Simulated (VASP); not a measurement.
A run of VASP 6.6.1 is set up as follows.

File INCAR:

```
SYSTEM = BiSb4
ALGO = Normal
EDIFF = 1E-6
ENCUT = 500
GGA = PE
GGA_COMPAT = .False.
ISIF = 2
ISMEAR = 0
LASPH = .True.
LCHARG = .False.
LREAL = .False.
LWAVE = .False.
NBANDS = 26
NELM = 120
PREC = Accurate
SIGMA = 0.2
```

The input KPOINTS:

```
k-points
0
Gamma
  3 3 3
  0 0 0
```

File POSCAR:

```
BiSb4
1.0
    5.6077069301      0.0000000000      0.0000000000
    0.0000000000      5.6077069301      0.0000000000
    0.0000000000      0.0000000000      6.0304144309
Sb Bi
4 1
Direct
    0.5000000000      0.5000000000     -0.0838282128
    0.5000000000      0.0000000000      0.6822685982
    0.0000000000      0.5000000000      0.6822685982
    0.5000000000      0.5000000000      0.4305422625
    0.0000000000      0.0000000000      0.4725961239
```

Potentials or basis: VASP PAW PBE potentials, release 64 (Sb, Bi_d).

Command:

```sh
$ cat potpaw_PBE.64/Sb/POTCAR potpaw_PBE.64/Bi_d/POTCAR > POTCAR
$ mpirun -np 1 vasp_std > vasp.out
```

(1) What does it give for the largest force?

(2) Predict the band gap on the k mesh.

(3) What does it give for the pressure?

Answers

(1) 0.065 eV/Å.

(2) zero (an odd number of electrons rules out a gap without spin polarisation).

(3) 0.4 GPa.

Caveat: the k points lie up to 0.37 Å⁻¹ apart, too coarse for converged energies and pressures of a metal; spin-orbit coupling is left out, which moves the levels of the heavy elements; an odd number of electrons without spin polarisation forces a metal; a magnetic or distorted state may lie lower.

The PBE single point behind this (5 atoms in its input) took 45 s on one MPI rank of Intel Xeon 8481C. The host was shared with other jobs, which can slow a run.
